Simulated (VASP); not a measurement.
# BP in VASP: notebook

BP is run at these levels: LDA; tasks: single point.

Everything below comes from runs of VASP 6.6.1. Logs are shortened: lines on timing, memory, paths and dates and some standing lists are left out, and cuts for length are marked.

### 1 The cell of the first run

The cell holds a slab with vacuum, 2 atoms: a = 2.941 Å, b = 2.941 Å, c = 28.000 Å, α = 90.00°, β = 90.00°, γ = 120.00°.

### 2 Single point, LDA

Contents of INCAR:

```
ALGO = Normal ; DIPOL = 0.5 0.5 0.500
EDIFF = 1E-6 ; ENCUT = 420
GGA_COMPAT = False ; IDIPOL = 3
ISIF = 2 ; ISMEAR = 0
LASPH = True ; LCHARG = True
LDIPOL = True ; LELF = True
LREAL = False ; LVACPOTAV = True
LVHAR = True ; LWAVE = False
NBANDS = 11 ; NELM = 120
NELMDL = -8 ; PREC = Accurate
SIGMA = 0.02
```

Contents of KPOINTS:

```
k-points
0
Gamma
  12 12 1
```

Contents of POSCAR:

```
BP
1.0
    2.9410000000      0.0000000000      0.0000000000
   -1.4705000000      2.5469807125      0.0000000000
    0.0000000000      0.0000000000     28.0000000000
B P
1 1
Direct
    0.3333333333      0.6666666667      0.5051071429
    0.6666666667      0.3333333333      0.4948928571
```

Potentials or basis: VASP PAW LDA potentials, release 64 (B, P).

Run with:

```bash
$ cat potpaw_LDA.64/B/POTCAR potpaw_LDA.64/P/POTCAR > POTCAR
$ mpirun -np 1 vasp_std > vasp.out
```

OUTCAR:

```text
EDIFF = 1E-6
   ENCUT = 420
   ISIF = 2
   ISMEAR = 0
   LASPH = True
   LREAL = False
   NELM = 120
   NELMDL = -8
   PREC = Accurate

 ion  position               nearest neighbor table
   1  0.333  0.667  0.505-   2 1.72   2 1.72   2 1.72
   2  0.667  0.333  0.495-   1 1.72   1 1.72   1 1.72

  LATTYP: Found a hexagonal cell.
 ALAT       =     2.9410000000
 C/A-ratio  =     9.5205712343

  Lattice vectors:

 A1 = (   2.9410000000,   0.0000000000,   0.0000000000)
 A2 = (  -1.4705000000,   2.5469807125,   0.0000000000)
 A3 = (   0.0000000000,   0.0000000000,  28.0000000000)

Analysis of symmetry for initial positions (statically):
=====================================================================
 Subroutine PRICEL returns:
 Original cell was already a primitive cell.

 Routine SETGRP: Setting up the symmetry group for a
 hexagonal supercell.

 Subroutine GETGRP returns: Found  6 space group operations
 (whereof  6 operations were pure point group operations)
 out of a pool of 24 trial point group operations.

The static configuration has the point symmetry C_3v.

Analysis of symmetry for dynamics (positions and initial velocities):
=====================================================================
 Subroutine PRICEL returns:
 Original cell was already a primitive cell.

 Routine SETGRP: Setting up the symmetry group for a
 hexagonal supercell.

 Subroutine GETGRP returns: Found  6 space group operations
 (whereof  6 operations were pure point group operations)
 out of a pool of 24 trial point group operations.

The dynamic configuration has the point symmetry C_3v.

 Subroutine INISYM returns: Found  6 space group operations
 (whereof  6 operations are pure point group operations),
 and found     1 'primitive' translations

----------------------------------------------------------------------------------------

                                     Primitive cell

  volume of cell :     209.7388

  direct lattice vectors                    reciprocal lattice vectors
     2.941000000  0.000000000  0.000000000     0.340020401  0.196310870  0.000000000
    -1.470500000  2.546980712  0.000000000     0.000000000  0.392621740  0.000000000
     0.000000000  0.000000000 28.000000000     0.000000000  0.000000000  0.035714286

  length of vectors
     2.941000000  2.941000000 28.000000000     0.392621740  0.392621740  0.035714286

  position of ions in fractional coordinates (direct lattice)
     0.333333333  0.666666667  0.505107143
     0.666666667  0.333333333  0.494892857
[... 83 lines left out ...]
   NUPDOWN=      -1.0000    fix difference up-down
   EMIN   =  10.00;   EMAX   =-10.00  energy-range for DOS
   EFERMI =   0.00;   METHOD = LEGACY
   ISMEAR =     0;   SIGMA  =   0.02  broadening in eV -4-tet -1-fermi 0-gaus
   EFERMI_NEDOS =   21; number of points for ismear=-14 and -15
   IALGO  =     38    algorithm
   IMIX   =      4    mixing-type and parameters
     AMIX     =   0.40;   BMIX     =  1.00
     AMIX_MAG =   1.60;   BMIX_MAG =  1.00
  volume/ion in A,a.u.               =     104.87       707.69
  Fermi-wavevector in a.u.,A,eV,Ry     =   0.551077  1.041384  4.131890  0.303685
  Thomas-Fermi vector in A             =   1.582923
   LORBIT       =      0    0 simple, 1 ext, 2 COOP (PROOUT), +10 PAW based schemes
   GGA     = CA    functional components
   LHFCALC =     F    Hartree Fock is set to
   AEXX    =    0.0000 exact exchange contribution
   IVDW    =     0    specifies the selected vdW correction
   LEPSILON=     F    determine dielectric tensor
   LRPA    =     F    only Hartree local field effects (RPA)
 non-spin polarized calculation
 Gauss-broadening in eV      SIGMA  =   0.02
  energy-cutoff  :      420.00
  volume of cell :      209.74
 maximum number of plane-waves:      4161
 NGX is ok and might be reduce to    20
   NGX =  9   NGY =  9   NGZ = 93

 number of electron       7.9999999 magnetization

 dipolmoment           0.000000      0.000000      0.012878 electrons x Angstroem

 Free energy of the ion-electron system (eV)
  ---------------------------------------------------
  ext. energy  EPLUGINS =         0.00000000
  ---------------------------------------------------
  free energy    TOTEN  =       -12.60348740 eV

  energy without entropy =      -12.60348740  energy(sigma->0) =      -12.60348740

 E-fermi :  -3.5439     XC(G=0):  -1.6623

 val. band max:       -3.6622799708   @ k =   0.3333   0.3333   0.0000
 cond. band min:      -2.8816692030   @ k =   0.3333   0.3333   0.0000
 fundamental gap:      0.7806107679
 Fermi energy:        -3.5438539225

 k-point     1 :       0.0000    0.0000    0.0000
  band No.  band energies     occupation
      1     -18.5027      2.00000
      2      -8.8913      2.00000
      3      -4.6422      2.00000
      4      -4.6422      2.00000
      5      -0.8448      0.00000
      6       1.0391      0.00000
      7       1.2849      0.00000
      8       1.7427      0.00000
      9       1.8080      0.00000
     10       2.0980      0.00000
     11       2.0980      0.00000
[... 239 lines left out ...]
 k-point    19 :       0.3333    0.3333    0.0000
  band No.  band energies     occupation
      1     -13.9204      2.00000
      2     -11.7958      2.00000
      3     -10.8300      2.00000
      4      -3.6623      2.00000
      5      -2.8817      0.00000
      6       2.0372      0.00000
      7       5.0526      0.00000
      8       6.0273      0.00000
      9       6.8376      0.00000
     10       8.2132      0.00000
     11       8.5844      0.00000

------------------------ aborting loop because EDIFF is reached ----------------------------------------

  FORCE on cell =-STRESS in cart. coord.  units (eV):
  Direction    XX          YY          ZZ          XY          YZ          ZX
  --------------------------------------------------------------------------------------
  -------------------------------------------------------------------------------------
  Total        8.8933067      8.8933067     -0.0696531      0.0000000      0.0000000     -0.0000000
  in kB       67.9352445     67.9352445     -0.5320744      0.0000000      0.0000000     -0.0000000
  external PRESSURE =      45.1128048 kB  Pullay stress =       0.0000000 kB

 VOLUME and BASIS-vectors are now :
 -----------------------------------------------------------------------------
  energy-cutoff  :      420.00
  volume of cell :      209.74
      direct lattice vectors                 reciprocal lattice vectors
     2.941000000  0.000000000  0.000000000     0.340020401  0.196310870  0.000000000
    -1.470500000  2.546980712  0.000000000     0.000000000  0.392621740  0.000000000
     0.000000000  0.000000000 28.000000000     0.000000000  0.000000000  0.035714286

 POSITION                                       TOTAL-FORCE (eV/Angst)
 -----------------------------------------------------------------------------------
     -0.00000      1.69799     14.14300         0.000000     -0.000000     -0.225848
      1.47050      0.84899     13.85700        -0.000000      0.000000      0.225848
 -----------------------------------------------------------------------------------
    total drift:                                0.000000      0.000000      0.000046

  FREE ENERGIE OF THE ION-ELECTRON SYSTEM (eV)
  ---------------------------------------------------
  free  energy   TOTEN  =       -12.6034874023 eV

  energy  without entropy=      -12.6034874023  energy(sigma->0) =      -12.60348740

 vacuum level on the upper side and lower side of the slab         1.460         1.149
```

Wall time 89 s (1 thread of Intel Xeon 8259CL, shared host); peak memory 0.22 GiB.

What came out:

* Free energy: -12.6035 eV
* Largest force: 0.226 eV/Å
* Band gap on the k mesh: 0.78 eV

Forces on the atoms (eV/Å):
```
B    0.000  0.000 -0.226
P    0.000  0.000  0.226
```

Caveat: semilocal functionals underestimate gaps, and a narrow one can read as zero.

### 3 Single point, LDA

Contents of INCAR:

```
PREC = Accurate
ENCUT = 420
EDIFF = 1E-6
ISMEAR = 0
SIGMA = 0.02
LREAL = F
LASPH = T
NELM = 120
ALGO = Normal
ISIF = 2
LWAVE = F
LCHARG = T
LDIPOL = T
IDIPOL = 3
DIPOL = 0.5 0.5 0.500
LELF = T
LVHAR = T
LVACPOTAV = T
NBANDS = 11
GGA_COMPAT = F
NELMDL = -8
```

Contents of KPOINTS:

```
Automatic mesh
0
Gamma
  12 12 1
```

Contents of POSCAR:

```
BP
1.0
    2.9410000000      0.0000000000      0.0000000000
   -1.4705000000      2.5469807125      0.0000000000
    0.0000000000      0.0000000000     28.0000000000
B P
1 1
Direct
    0.3333333333      0.6666666667      0.5101964286
    0.6666666667      0.3333333333      0.4898035714
```

Potentials or basis: VASP PAW LDA potentials, release 64 (B, P).

Run with:

```bash
$ cat potpaw_LDA.64/B/POTCAR potpaw_LDA.64/P/POTCAR > POTCAR
$ mpirun -np 1 vasp_std > vasp.out
```

OUTCAR:

```text
PREC = Accurate
   ENCUT = 420
   EDIFF = 1E-6
   ISMEAR = 0
   LREAL = F
   LASPH = T
   NELM = 120
   ISIF = 2
   NELMDL = -8

 ion  position               nearest neighbor table
   1  0.333  0.667  0.510-   2 1.79   2 1.79   2 1.79
   2  0.667  0.333  0.490-   1 1.79   1 1.79   1 1.79

  LATTYP: Found a hexagonal cell.
 ALAT       =     2.9410000000
 C/A-ratio  =     9.5205712343

  Lattice vectors:

 A1 = (   2.9410000000,   0.0000000000,   0.0000000000)
 A2 = (  -1.4705000000,   2.5469807125,   0.0000000000)
 A3 = (   0.0000000000,   0.0000000000,  28.0000000000)

Analysis of symmetry for initial positions (statically):
=====================================================================
 Subroutine PRICEL returns:
 Original cell was already a primitive cell.

 Routine SETGRP: Setting up the symmetry group for a
 hexagonal supercell.

 Subroutine GETGRP returns: Found  6 space group operations
 (whereof  6 operations were pure point group operations)
 out of a pool of 24 trial point group operations.

[... 169 lines left out ...]
      2      -8.6896      2.00000
      3      -3.4694      2.00000
      4      -3.4694      2.00000
      5      -1.7530      0.00000
      6       1.0101      0.00000
      7       1.2814      0.00000
      8       1.6758      0.00000
      9       1.7174      0.00000
     10       2.5835      0.00000
     11       2.6500      0.00000
[... 239 lines left out ...]
 k-point    19 :       0.3333    0.3333    0.0000
  band No.  band energies     occupation
      1     -13.2037      2.00000
      2     -11.3274      2.00000
      3      -9.9637      2.00000
      4      -3.8960      2.00000
      5      -2.6356      0.00000
      6       1.3230      0.00000
      7       5.8984      0.00000
      8       5.9125      0.00000
      9       6.7193      0.00000
     10       8.3911      0.00000
     11       8.5201      0.00000

------------------------ aborting loop because EDIFF is reached ----------------------------------------

  FORCE on cell =-STRESS in cart. coord.  units (eV):
  Direction    XX          YY          ZZ          XY          YZ          ZX
  --------------------------------------------------------------------------------------
  -------------------------------------------------------------------------------------
  Total        6.3116343      6.3116343     -0.9431472      0.0000000      0.0000000     -0.0000000
  in kB       48.2140594     48.2140594     -7.2046243      0.0000000      0.0000000     -0.0000000
  external PRESSURE =      29.7411648 kB  Pullay stress =       0.0000000 kB

 VOLUME and BASIS-vectors are now :
 -----------------------------------------------------------------------------
  energy-cutoff  :      420.00
  volume of cell :      209.74
      direct lattice vectors                 reciprocal lattice vectors
     2.941000000  0.000000000  0.000000000     0.340020401  0.196310870  0.000000000
    -1.470500000  2.546980712  0.000000000     0.000000000  0.392621740  0.000000000
     0.000000000  0.000000000 28.000000000     0.000000000  0.000000000  0.035714286

 POSITION                                       TOTAL-FORCE (eV/Angst)
 -----------------------------------------------------------------------------------
     -0.00000      1.69799     14.28550        -0.000000      0.000000     -1.642828
      1.47050      0.84899     13.71450         0.000000      0.000000      1.642828
 -----------------------------------------------------------------------------------
    total drift:                                0.000000      0.000000      0.000077

  FREE ENERGIE OF THE ION-ELECTRON SYSTEM (eV)
  ---------------------------------------------------
  free  energy   TOTEN  =       -12.3802760841 eV

  energy  without entropy=      -12.3802760841  energy(sigma->0) =      -12.38027608

 vacuum level on the upper side and lower side of the slab         1.299         1.290
```

OSZICAR:

```text
N       E                     dE             d eps       ncg     rms          rms(c)
DAV:   1     0.515962164292E+02    0.51596E+02   -0.24192E+03   418   0.407E+02
DAV:   2    -0.898591576495E+01   -0.60582E+02   -0.52977E+02   611   0.880E+01
DAV:   3    -0.139746339710E+02   -0.49887E+01   -0.49812E+01   637   0.348E+01
[... 18 lines left out ...]
DAV:  22    -0.123802565706E+02   -0.19773E-04   -0.68897E-07   562   0.268E-03    0.166E-03
DAV:  23    -0.123802690513E+02   -0.12481E-04   -0.33769E-07   534   0.185E-03    0.121E-03
DAV:  24    -0.123802730715E+02   -0.40202E-05   -0.20311E-08   539   0.585E-04    0.385E-04
DAV:  25    -0.123802753025E+02   -0.22311E-05   -0.24000E-08   472   0.488E-04    0.410E-04
DAV:  26    -0.123802760841E+02   -0.78152E-06   -0.89286E-09   528   0.362E-04
   1 F= -.12380276E+02 E0= -.12380276E+02  d E =-.552648E-18
```

stdout:

```text
POSCAR found type information on POSCAR B P
 POSCAR found :  2 types and       2 ions
 scaLAPACK will be used
 LDA part: xc-table for (Slater(with rela. corr.)+CA(PZ))
 , standard interpolation
 POSCAR, INCAR and KPOINTS ok, starting setup
 FFT: planning ... GRIDC
 FFT: planning ... GRID_SOFT
 FFT: planning ... GRID
 WAVECAR not read
 entering main loop
 -----------------------------------------------------------------------------
|                                                                             |
|           W    W    AA    RRRRR   N    N  II  N    N   GGGG   !!!           |
|           W    W   A  A   R    R  NN   N  II  NN   N  G    G  !!!           |
|           W    W  A    A  R    R  N N  N  II  N N  N  G       !!!           |
|           W WW W  AAAAAA  RRRRR   N  N N  II  N  N N  G  GGG   !            |
|           WW  WW  A    A  R   R   N   NN  II  N   NN  G    G                |
|           W    W  A    A  R    R  N    N  II  N    N   GGGG   !!!           |
|                                                                             |
|     Did not find any points to average over, which means that no vacuum     |
|     field-free region was found. Please increase the size of  your cell     |
|     in the dimension of the dipole correction to obtain accurate            |
|     workfunction values.                                                    |
|                                                                             |
 -----------------------------------------------------------------------------
```

It took 93 s on 1 thread of Intel Xeon 8259CL, shared host; peak memory 0.22 GiB.

What came out:

```yaml
Free_energy: -12.3803 eV
Largest_force: 1.643 eV/Å
Band_gap_on_the_k_mesh: 0.75 eV (least direct gap 1.26 eV)
```

Forces on the atoms (eV/Å):
```
B    0.000  0.000 -1.643
P    0.000  0.000  1.643
```

Levels at points of the mesh, in eV from the valence-band top:
| k point | band 2 | band 3 | band 4 | band 5 | band 6 | band 7 |
| --- | --- | --- | --- | --- | --- | --- |
| (0.00, 0.00, 0.00) | -5.22 | 0.00 | 0.00 | 1.72 | 4.48 | 4.75 |
| (0.50, 0.00, 0.00) | -8.64 | -2.60 | -1.43 | 0.75 | 4.10 | 7.21 |

Caveat: semilocal functionals underestimate gaps, and a narrow one can read as zero.
